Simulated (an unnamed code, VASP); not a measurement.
Two plane-wave programs on Al

INCAR

```
SYSTEM = Al
PREC     = Accurate       ! precision mode
ENCUT    = 520            ! plane-wave cutoff, eV
EDIFF    = 1E-6           ! SCF threshold, eV
ISMEAR   = 0              ! smearing method
SIGMA    = 0.15           ! smearing width, eV
LREAL    = .FALSE.        ! projectors in reciprocal space
LASPH    = .TRUE.         ! aspherical terms in the spheres
NELM     = 60             ! most SCF steps
ALGO     = Normal         ! electronic algorithm
ISIF     = 2              ! what is computed and relaxed
LWAVE    = .FALSE.        ! write WAVECAR
LCHARG   = .FALSE.        ! write CHGCAR
GGA      = PS             ! functional
NBANDS   = 10             ! bands
```

File KPOINTS:

```
Automatic mesh
0
G
  18 18 10
  0 0 0
```

POSCAR

```
Al
1.0
    3.0233895029      0.0000000000      0.0000000000
   -1.5116947514      2.6183321150      0.0000000000
    0.0000000000      0.0000000000      4.8668500000
Al
2
Direct
    0.6666666667      0.3333333333      0.7500000000
    0.3333333333      0.6666666667      0.2500000000
```

Input for the unnamed code:

```yaml
crystal:
  lattice:
    - [3.0233895029, 0.0, 0.0]
    - [-1.5116947514, 2.618332115, 0.0]
    - [0.0, 0.0, 4.86685]
  atoms:
    - { symbol: Al, position: [0.6666666667, 0.3333333333, 0.75] }
    - { symbol: Al, position: [0.3333333333, 0.6666666667, 0.25] }
basis:
  ecutwfc: 420
kpoints:
  mp_grid: { grid: [18, 18, 10] }
hamiltonian:
  xc: pbesol
scf:
  occupations: { method: gaussian, width: 0.15 }
output:
  forces: true
  stress: true
  eigenvalues: true
  write_density: true
  write_potential: true
  elf: true
  volumetric_format: npy
```

Change from the starting cell: strain +0.0750 x Voigt [1, 1, 0, 0, 0, 0], atoms carried along.

Alike in both runs: task single point; functional PBEsol; k mesh 18 × 18 × 10; occupations gaussian, width 0.15 eV; no spin polarisation.

```csv
,VASP,unnamed code
version,VASP 6.6.1,unnamed code
potentials or method,"VASP PAW PBE potentials, release 64 (Al)","scalar-relativistic, plane waves, PAW"
plane-wave cutoff (eV),520,420
valence electrons in the cell,6,6
```

|  | VASP | unnamed code | unnamed code less VASP |
| --- | --- | --- | --- |
| gap on the k mesh at the Fermi level (eV) | none | none | - |
| pressure (GPa) | -8.9 | -8.9 | -0.03 |
| traceless stress, the component that is largest in VASP (GPa) | 0.30 | 0.30 | -0.002 |

VASP's potentials were made for PBE, not for PBEsol. A gap of «none» marks a metal or a gap that the smearing closes.

Time and hardware:

- unnamed code: 9.3 s of wall time on 1 thread of an Intel Xeon at 2.5 GHz (Skylake/Cascade Lake), started by `dft run input.yaml --threads 1 --pin off --max-ram 2560MiB --backend cpu --events-out ev --progress --plain --runs-dir out`.

Each run was timed once on a host shared with other jobs, which can slow it. A time includes anything else that the run computed. The unnamed code was a development build.
